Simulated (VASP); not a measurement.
Wanted: the native input for a VASP 6.6.1 run.

- Task: single point
- Functional: PBE
- Potentials or basis: VASP PAW PBE potentials, release 64 (In_d, Sb, H)
- Cutoff: 520 eV
- k mesh: 1 × 1 × 5
- Occupations: gaussian, width 0.05 eV
- Spin: no spin polarisation
- Dipole correction: no
- Further INCAR settings: LREAL = Auto; ALGO = Normal; EDIFF = 1e-06; NBANDS = 84

The structure of InSbH3 lies in POSCAR:

```
InSbH3
1.0
   16.3000000000      0.0000000000      0.0000000000
    0.0000000000     16.8000000000      0.0000000000
    0.0000000000      0.0000000000     11.4918972542
In Sb H
6 6 18
Direct
    0.6254994942      0.5000000000      0.0000000000
    0.4593236562      0.5000000000      0.3333333333
    0.3762357372      0.3603706129      1.0000000000
    0.5424115752      0.6396293871      0.6666666667
    0.3762357372      0.6396293871      1.0000000000
    0.5424115752      0.3603706129      0.6666666667
    0.5424115752      0.3603706129      0.4166666667
    0.3762357372      0.6396293871      0.7500000000
    0.5424115752      0.6396293871      0.4166666667
    0.3762357372      0.3603706129      0.7500000000
    0.4593236562      0.5000000000      0.0833333333
    0.6254994942      0.5000000000      0.7500000000
    0.6758212037      0.5845657173      0.0504703433
    0.6758212037      0.4154342827      0.0504703433
    0.4929574813      0.2772629251      0.3670665017
    0.6413197630      0.3603706129      0.3670665017
    0.3267816433      0.5565216994      0.7003998350
    0.3267816433      0.7227370749      0.7003998350
    0.3586802370      0.5000000000      0.3838036767
    0.4929574813      0.7227370749      0.3670665017
    0.6413197630      0.6396293871      0.3670665017
    0.3267816433      0.4434783006      0.7003998350
    0.3267816433      0.2772629251      0.7003998350
    0.2755923180      0.3603706129      0.0504703433
    0.4265574468      0.2758048955      0.0504703433
    0.5927332848      0.7241951045      0.7171370100
    0.2755923180      0.6396293871      0.0504703433
    0.4265574468      0.7241951045      0.0504703433
    0.5927332848      0.2758048955      0.7171370100
    0.7244076820      0.5000000000      0.7003998350
```

One way to write it, as run:

INCAR

```
SYSTEM = InSbH3
PREC = Accurate
ENCUT = 520
EDIFF = 1E-6
ISMEAR = 0
SIGMA = 0.05
LREAL = Auto
LASPH = .TRUE.
NELM = 80
ALGO = Normal
ISIF = 2
LWAVE = .FALSE.
LCHARG = .FALSE.
GGA = PE
NBANDS = 84
```

KPOINTS

```
Automatic mesh
0
G
  1 1 5
  0 0 0
```

Potentials or basis: VASP PAW PBE potentials, release 64 (In_d, Sb, H).

Run with:

```console
$ cat potpaw_PBE.64/In_d/POTCAR potpaw_PBE.64/Sb/POTCAR potpaw_PBE.64/H/POTCAR > POTCAR
$ mpirun -np 1 vasp_std > vasp.out
```

It gave:

The largest force is 0.903 eV/Å and the band gap on the k mesh is 2.31 eV.

Caveat: spin-orbit coupling is left out, which moves the levels of the heavy elements.

Run time: 71 min on 1 thread of Oxide Virtual Turin-like Processor, on a shared host, peak memory 2.5 GiB.
